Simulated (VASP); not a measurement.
# Ag (Fm-3m) in VASP: single point with PBE

Aim: the single point of Ag with PBE.

All numbers are computed with VASP 6.6.1; they aren't measurements. Logs are shortened: lines on timing, memory, paths and dates and some standing lists are left out, and cuts for length are marked.

### Step 1. The cell of the first run

The structure is cubic, space group Fm-3m (No. 225). Conventional cell: a = 4.147 Å, b = 4.147 Å, c = 4.147 Å, α = 90.00°, β = 90.00°, γ = 90.00°. Ag (site symmetry m-3m) has 12 Ag at 2.93 Å within 3.9 Å.

### Step 2. Single point, PBE

Contents of INCAR:

```
SYSTEM = Ag
ALGO = Normal ; EDIFF = 1E-6
ENCUT = 500 ; GGA = PE
GGA_COMPAT = .False. ; ISIF = 2
ISMEAR = 0 ; ISYM = 0
LASPH = .True. ; LCHARG = .True.
LELF = .True. ; LREAL = .False.
LVHAR = .True. ; LWAVE = .False.
NBANDS = 12 ; NELM = 120
PREC = Accurate ; SIGMA = 0.1
```

Contents of KPOINTS:

```
Automatic mesh
0
Gamma
  18 18 18
  0.5 0.5 0.5
```

Contents of POSCAR:

```
Ag
1.0
    0.0000000000      2.0735893378      2.0735893378
    2.0735893378      0.0000000000      2.0735893378
    2.0735893378      2.0735893378      0.0000000000
Ag
1
Direct
    0.0000000000      0.0000000000      0.0000000000
```

Potentials or basis: VASP PAW PBE potentials, release 64 (Ag).

Command:

```console
> cat potpaw_PBE.64/Ag/POTCAR > POTCAR
> mpirun -np 1 vasp_std > vasp.out
```

OUTCAR:

```text
SYSTEM = Ag
   EDIFF = 1E-6
   ENCUT = 500
   GGA = PE
   ISIF = 2
   ISMEAR = 0
   ISYM = 0
   LASPH = .True.
   LREAL = .False.
   NELM = 120
   PREC = Accurate

 ion  position               nearest neighbor table
   1  0.000  0.000  0.000-

IMPORTANT INFORMATION: All symmetrisations will be switched off!
NOSYMM: (Re-)initialisation of all symmetry stuff for point group C_1.

----------------------------------------------------------------------------------------

                                     Primitive cell

  volume of cell :      17.8319

  direct lattice vectors                    reciprocal lattice vectors
     0.000000000  2.073589338  2.073589338    -0.241127783  0.241127783  0.241127783
     2.073589338  0.000000000  2.073589338     0.241127783 -0.241127783  0.241127783
     2.073589338  2.073589338  0.000000000     0.241127783  0.241127783 -0.241127783

  length of vectors
     2.932498164  2.932498164  2.932498164     0.417645571  0.417645571  0.417645571

  position of ions in fractional coordinates (direct lattice)
     0.000000000  0.000000000  0.000000000

  ion indices of the primitive-cell ions
   primitive index   ion index
                 1           1

----------------------------------------------------------------------------------------

 KPOINTS: Automatic mesh

Automatic generation of k-mesh.
 Grid dimensions read from file:
 generate k-points for:   18   18   18

 Generating k-lattice:

  Cartesian coordinates                     Fractional coordinates (reciprocal lattice)
    -0.013395988  0.013395988  0.013395988     0.055555556  0.000000000  0.000000000
     0.013395988 -0.013395988  0.013395988     0.000000000  0.055555556  0.000000000
     0.013395988  0.013395988 -0.013395988     0.000000000  0.000000000  0.055555556

  Length of vectors
     0.023202532  0.023202532  0.023202532

  Shift w.r.t. Gamma in fractional coordinates (k-lattice)
     0.500000000  0.500000000  0.500000000

 Subroutine IBZKPT returns following result:
 ===========================================

 Found  11664 irreducible k-points:

 Following reciprocal coordinates:
            Coordinates               Weight
  0.027778  0.027778  0.027778      2.000000
  0.027778  0.000000  0.000000      2.000000
  0.000000  0.000000 -0.027778      2.000000
  0.000000  0.027778  0.000000      2.000000
  0.083333  0.027778  0.027778      2.000000
  0.027778  0.083333  0.027778      2.000000
[... 16 lines left out ...]
  0.000000  0.111111 -0.027778      2.000000
  0.111111  0.000000 -0.027778      2.000000
 [... further k-points ...]
   k-points           NKPTS =  11664   k-points in BZ     NKDIM =  11664   number of bands    NBANDS=     12
   number of dos      NEDOS =    301   number of ions     NIONS =      1
   total plane-waves  NPLWV =  13824
   dimension x,y,z NGX =    24 NGY =   24 NGZ =   24
   dimension x,y,z NGXF=    48 NGYF=   48 NGZF=   48
   ions per type =               1
   NGX,Y,Z   is equivalent  to a cutoff of  13.61, 13.61, 13.61 a.u.
   NGXF,Y,Z  is equivalent  to a cutoff of  27.21, 27.21, 27.21 a.u.
 SYSTEM =  Ag
   PREC   = accura    normal or accurate (medium, high low for compatibility)
   ISTART =      0    job   : 0-new  1-cont  2-samecut
   ICHARG =      2    charge: 1-file 2-atom 10-const
   ISPIN  =      1    spin polarized calculation?
   LNONCOLLINEAR =      F non collinear calculations
   LSORBIT =      F    spin-orbit coupling
   LASPH  =      T    aspherical Exc in radial PAW
   ENCUT  =  500.0 eV  36.75 Ry    6.06 a.u.   5.35  5.35  5.35*2*pi/ulx,y,z
   NELM   =    120;   NELMIN=  2; NELMDL= -5     # of ELM steps
   EDIFF  = 0.1E-05   stopping-criterion for ELM
   LREAL  =      F    real-space projection
   EDIFFG = 0.1E-04   stopping-criterion for IOM
   NSW    =      0    number of steps for IOM
   IBRION =     -1    ionic relax: 0-MD 1-quasi-New 2-CG
   NFREE  =      0    steps in history (QN), initial steepest desc. (CG)
   ISIF   =      2    stress and relaxation
   ISYM   =      0    0-nonsym 1-usesym 2-fastsym
   POTIM  = 0.5000    time-step for ionic-motion
   TEBEG  =    0.0;   TEEND  =   0.0 temperature during run
   PSTRESS=    0.0 pullay stress
   NELECT =      11.0000    total number of electrons
   NUPDOWN=      -1.0000    fix difference up-down
   EMIN   =  10.00;   EMAX   =-10.00  energy-range for DOS
   EFERMI =   0.00;   METHOD = LEGACY
   ISMEAR =     0;   SIGMA  =   0.10  broadening in eV -4-tet -1-fermi 0-gaus
   EFERMI_NEDOS =   21; number of points for ismear=-14 and -15
   IALGO  =     38    algorithm
   IMIX   =      4    mixing-type and parameters
     AMIX     =   0.40;   BMIX     =  1.00
     AMIX_MAG =   1.60;   BMIX_MAG =  1.00
  volume/ion in A,a.u.               =      17.83       120.34
  Fermi-wavevector in a.u.,A,eV,Ry     =   1.393605  2.633531 26.424343  1.942134
  Thomas-Fermi vector in A             =   2.517235
   LORBIT       =      0    0 simple, 1 ext, 2 COOP (PROOUT), +10 PAW based schemes
   GGA     = PE    functional components
   LHFCALC =     F    Hartree Fock is set to
   AEXX    =    0.0000 exact exchange contribution
   IVDW    =     0    specifies the selected vdW correction
   LEPSILON=     F    determine dielectric tensor
   LRPA    =     F    only Hartree local field effects (RPA)
 non-spin polarized calculation
 Gauss-broadening in eV      SIGMA  =   0.10
  energy-cutoff  :      500.00
  volume of cell :       17.83
 maximum number of plane-waves:       467
 NGX is ok and might be reduce to    24

 number of electron      11.0000000 magnetization

 Free energy of the ion-electron system (eV)
  ---------------------------------------------------
  ext. energy  EPLUGINS =         0.00000000
  ---------------------------------------------------
  free energy    TOTEN  =        -2.71803389 eV

  energy without entropy =       -2.71641981  energy(sigma->0) =       -2.71722685

 E-fermi :   7.8645     XC(G=0): -11.9441

 val. band max:        7.8607040668   @ k =   0.3611   0.3611  -0.4722
 cond. band min:       7.8706431652   @ k =   0.3056  -0.1389  -0.1944
 fundamental gap:      0.0099390983
 Fermi energy:         7.8644797854

 k-point     1 :       0.0278    0.0278    0.0278
  band No.  band energies     occupation
      1       0.4020      2.00000
      2       3.1683      2.00000
      3       3.1800      2.00000
      4       3.1800      2.00000
      5       4.1255      2.00000
      6       4.1255      2.00000
      7      23.7479      0.00000
      8      26.8146      0.00000
      9      27.0630      0.00000
     10      27.0630      0.00000
     11      31.8668      0.00000
     12      32.6015      0.00000

 k-point     2 :       0.0278    0.0000    0.0000
  band No.  band energies     occupation
      1       0.4020      2.00000
      2       3.1683      2.00000
      3       3.1800      2.00000
      4       3.1800      2.00000
      5       4.1255      2.00000
      6       4.1255      2.00000
      7      23.7479      0.00000
      8      26.8146      0.00000
      9      27.0630      0.00000
     10      27.0630      0.00000
     11      31.8668      0.00000
     12      32.5999      0.00000

 k-point     3 :       0.0000    0.0000   -0.0278
  band No.  band energies     occupation
      1       0.4020      2.00000
      2       3.1683      2.00000
      3       3.1800      2.00000
      4       3.1800      2.00000
      5       4.1255      2.00000
      6       4.1255      2.00000
      7      23.7479      0.00000
      8      26.8146      0.00000
      9      27.0630      0.00000
     10      27.0630      0.00000
     11      31.8668      0.00000
     12      32.6001      0.00000

 k-point     4 :       0.0000    0.0278    0.0000
  band No.  band energies     occupation
      1       0.4020      2.00000
      2       3.1683      2.00000
      3       3.1800      2.00000
      4       3.1800      2.00000
      5       4.1255      2.00000
      6       4.1255      2.00000
      7      23.7479      0.00000
      8      26.8146      0.00000
      9      27.0630      0.00000
     10      27.0630      0.00000
     11      31.8668      0.00000
     12      32.6036      0.00000

 k-point     5 :       0.0833    0.0278    0.0278
  band No.  band energies     occupation
      1       0.5257      2.00000
      2       3.1372      2.00000
      3       3.2093      2.00000
      4       3.2212      2.00000
      5       4.0961      2.00000
      6       4.1310      2.00000
      7      23.7429      0.00000
      8      25.9162      0.00000
      9      26.7866      0.00000
     10      27.2893      0.00000
     11      31.5657      0.00000
     12      32.5717      0.00000

 k-point     6 :       0.0278    0.0833    0.0278
  band No.  band energies     occupation
      1       0.5257      2.00000
      2       3.1372      2.00000
      3       3.2093      2.00000
      4       3.2212      2.00000
      5       4.0961      2.00000
      6       4.1310      2.00000
      7      23.7429      0.00000
      8      25.9162      0.00000
      9      26.7866      0.00000
     10      27.2893      0.00000
     11      31.5657      0.00000
     12      32.5719      0.00000

 k-point     7 :       0.0278    0.0278    0.0833
  band No.  band energies     occupation
      1       0.5257      2.00000
      2       3.1372      2.00000
      3       3.2093      2.00000
      4       3.2212      2.00000
      5       4.0961      2.00000
      6       4.1310      2.00000
      7      23.7429      0.00000
      8      25.9162      0.00000
      9      26.7866      0.00000
     10      27.2893      0.00000
     11      31.5657      0.00000
     12      32.5710      0.00000

 k-point     8 :       0.0278    0.0000   -0.0556
  band No.  band energies     occupation
      1       0.5257      2.00000
      2       3.1372      2.00000
      3       3.2093      2.00000
      4       3.2212      2.00000
      5       4.0961      2.00000
      6       4.1310      2.00000
      7      23.7429      0.00000
      8      25.9162      0.00000
      9      26.7866      0.00000
     10      27.2893      0.00000
     11      31.5657      0.00000
     12      32.5705      0.00000
[... 166 lines left out ...]
 k-point    20 :       0.0278    0.0000   -0.1111
  band No.  band energies     occupation
      1       0.8216      2.00000
      2       3.0859      2.00000
      3       3.2785      2.00000
      4       3.2935      2.00000
      5       4.0606      2.00000
      6       4.1331      2.00000
      7      23.2184      0.00000
      8      24.7099      0.00000
      9      26.6919      0.00000
     10      27.5401      0.00000
     11      30.6200      0.00000
     12      32.1972      0.00000

 k-point    21 :       0.1389    0.1111    0.1111
  band No.  band energies     occupation
      1       0.8216      2.00000
      2       3.0859      2.00000
      3       3.2785      2.00000
      4       3.2935      2.00000
      5       4.0606      2.00000
      6       4.1331      2.00000
      7      23.2184      0.00000
      8      24.7099      0.00000
      9      26.6919      0.00000
     10      27.5401      0.00000
     11      30.6200      0.00000
     12      32.1976      0.00000

 k-point    22 :       0.0278   -0.1111    0.0000
  band No.  band energies     occupation
      1       0.8216      2.00000
      2       3.0859      2.00000
      3       3.2785      2.00000
      4       3.2935      2.00000
      5       4.0606      2.00000
      6       4.1331      2.00000
      7      23.2184      0.00000
      8      24.7099      0.00000
      9      26.6919      0.00000
     10      27.5401      0.00000
     11      30.6200      0.00000
     12      32.1972      0.00000

 k-point    23 :       0.0000    0.1111   -0.0278
  band No.  band energies     occupation
      1       0.8216      2.00000
      2       3.0859      2.00000
      3       3.2785      2.00000
      4       3.2935      2.00000
      5       4.0606      2.00000
      6       4.1331      2.00000
      7      23.2184      0.00000
      8      24.7099      0.00000
      9      26.6919      0.00000
     10      27.5401      0.00000
     11      30.6200      0.00000
     12      32.1976      0.00000

 k-point    24 :       0.1111    0.0000   -0.0278
  band No.  band energies     occupation
      1       0.8216      2.00000
      2       3.0859      2.00000
      3       3.2785      2.00000
      4       3.2935      2.00000
      5       4.0606      2.00000
      6       4.1331      2.00000
      7      23.2184      0.00000
      8      24.7099      0.00000
      9      26.6919      0.00000
     10      27.5401      0.00000
     11      30.6200      0.00000
     12      32.1972      0.00000

 [... further k-points ...]

------------------------ aborting loop because EDIFF is reached ----------------------------------------

  FORCE on cell =-STRESS in cart. coord.  units (eV):
  Direction    XX          YY          ZZ          XY          YZ          ZX
  --------------------------------------------------------------------------------------
  -------------------------------------------------------------------------------------
  Total       -0.0030236     -0.0030235     -0.0030236      0.0000034      0.0000034      0.0000034
  in kB       -0.2716626     -0.2716600     -0.2716653      0.0003077      0.0003052      0.0003061
  external PRESSURE =      -0.2716627 kB  Pullay stress =       0.0000000 kB

 VOLUME and BASIS-vectors are now :
 -----------------------------------------------------------------------------
  energy-cutoff  :      500.00
  volume of cell :       17.83
      direct lattice vectors                 reciprocal lattice vectors
     0.000000000  2.073589338  2.073589338    -0.241127783  0.241127783  0.241127783
     2.073589338  0.000000000  2.073589338     0.241127783 -0.241127783  0.241127783
     2.073589338  2.073589338  0.000000000     0.241127783  0.241127783 -0.241127783

 POSITION                                       TOTAL-FORCE (eV/Angst)
 -----------------------------------------------------------------------------------
      0.00000      0.00000      0.00000         0.000000      0.000000     -0.000000
 -----------------------------------------------------------------------------------
    total drift:                                0.000000      0.000000     -0.000000

  FREE ENERGIE OF THE ION-ELECTRON SYSTEM (eV)
  ---------------------------------------------------
  free  energy   TOTEN  =        -2.7180338902 eV

  energy  without entropy=       -2.7164198141  energy(sigma->0) =       -2.71722685
```

Wall time 38 min (1 thread of Oxide Virtual Turin-like, shared host); peak memory 2.1 GiB.

Results:

| Quantity | Value |
| --- | --- |
| Free energy | -2.7180 eV |
| Pressure | 0.0 GPa |
| Band gap on the k mesh | zero (an odd number of electrons rules out a gap without spin polarisation) |
